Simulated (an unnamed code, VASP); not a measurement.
# Be2CdO3: VASP beside the unnamed code

```
Be Cd O
1.0
     2.94179    0.00000    0.00000
    -1.47089    2.54766    0.00000
     0.00000    0.00000    7.76485
Be Cd O
2 1 3
Cartesian
  1.4709 0.8492 4.9224
  0.0000 1.6984 2.7543
  0.0000 0.0000 0.0373
  1.4709 0.8492 6.4962
  0.0000 1.6984 4.3498
  0.0000 0.0000 2.2110
```

Alike in both runs: functional PBE; k mesh 5 × 5 × 2; occupations gaussian, width 0.15 eV; no spin polarisation.

The unnamed code relaxed the structure, and its values are those at the end. VASP's run is a single point on that final structure, the one shown.

|  | VASP | unnamed code |
| --- | --- | --- |
| version | VASP 6.6.1 | unnamed code |
| potentials or method | VASP PAW PBE potentials, release 64 (Be, Cd_sv_GW, O) | scalar-relativistic, plane waves, PAW |
| plane-wave cutoff (eV) | 700 | 420 |
| valence electrons in the cell | 42 | 42 |

The unnamed code gave:

| Item | Value |
| --- | --- |
| gap on the k mesh at the Fermi level (eV) | 0.77 |
| least direct gap on the mesh (eV) | 0.77 |
| pressure (GPa) | -0.2 |
| rms of the force components (eV/Å) | 0.018 |

Question: Which values does VASP return?

Answer: gap on the k mesh at the Fermi level (eV): 0.76; least direct gap on the mesh (eV): 0.76; pressure (GPa): -0.2; rms of the force components (eV/Å): 0.017.

With one functional, cell and mesh, what is left measures potentials, basis and numerics.

The k mesh is coarse, so the values compare programs but aren't converged.

Run times:

|  | VASP | unnamed code |
| --- | --- | --- |
| wall time | not given | 11 s |
| run on | 1 core | 1 thread |
| processor | Intel Xeon Platinum 8488C (Sapphire Rapids) | Intel Xeon Platinum 8259CL (Skylake/Cascade Lake) |
| launch command | `mpirun -np 1 vasp_std > vasp.out` | `dft run input.yaml --threads 1 --pin off --max-ram 2560MiB --backend cpu --events-out ev --progress --plain --runs-dir out` |

Each run was timed once on a shared host, so it is rough. The unnamed code's time covers its whole relaxation, of 5 steps. The unnamed code was a development build. These times show the scale of the cost.
